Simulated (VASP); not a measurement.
Set up this calculation in VASP 6.6.1, as the native input.

* Task: single point
* Functional: revPBE
* Potentials or basis: VASP PAW PBE potentials, release 64 (Sn_d, Se)
* Cutoff: 520 eV
* k mesh: 3 × 6 × 6
* Occupations: fermi-dirac, width 0.05 eV
* Spin: no spin polarisation
* Dipole correction: no
* Further INCAR settings: ALGO = Normal; EDIFF = 1e-07; NBANDS = 50

The structure of SnSe lies in POSCAR:

```
SnSe
1.0
   12.1094477041      0.0000000000      0.0000000000
    0.0000000000      4.2243914479      0.0000000000
    0.0000000000      0.0000000000      4.7055531846
Sn Se
4 4
Direct
    0.8745492936      0.7500000000      0.8740845117
    0.6254507064      0.2500000000      0.3740845117
    0.3745492936      0.7500000000      0.6259154883
    0.1254507064      0.2500000000      0.1259154883
    0.6478082000      0.7500000000      0.9784203021
    0.8521918000      0.2500000000      0.4784203021
    0.1478082000      0.7500000000      0.5215796979
    0.3521918000      0.2500000000      0.0215796979
```

These files were run (other wordings do the same):

INCAR

```
SYSTEM = SnSe
PREC     = Accurate       ! precision mode
ENCUT    = 520            ! plane-wave cutoff, eV
EDIFF    = 1E-7           ! SCF threshold, eV
ISMEAR   = -1             ! smearing method
SIGMA    = 0.05           ! smearing width, eV
LREAL    = .False.        ! projectors in reciprocal space
LASPH    = .True.         ! aspherical terms in the spheres
NELM     = 60             ! most SCF steps
ALGO     = Normal         ! electronic algorithm
ISIF     = 2              ! what is computed and relaxed
LWAVE    = .False.        ! write WAVECAR
LCHARG   = .False.        ! write CHGCAR
GGA      = RE             ! functional
NBANDS   = 50             ! bands
```

KPOINTS

```
Automatic mesh
0
Gamma
  3 6 6
  0 0 0
```

Potentials or basis: VASP PAW PBE potentials, release 64 (Sn_d, Se).

Run with:

```sh
$ cat potpaw_PBE.64/Sn_d/POTCAR potpaw_PBE.64/Se/POTCAR > POTCAR
$ mpirun -np 1 vasp_std > vasp.out
```

It gave:

```yaml
Pressure: 0.0 GPa
Largest_force: 0.015 eV/Å
Band_gap_on_the_k_mesh: 0.88 eV (least direct gap 1.11 eV)
```

Caveat: the PAW data sets were made with another functional, which shifts forces and pressure a little; spin-orbit coupling is left out, which moves the levels of the heavy elements.

It took 5.4 min on 1 thread of Intel(R) Xeon(R) Platinum 8488C (Sapphire Rapids), on a shared host, peak memory 0.47 GiB.
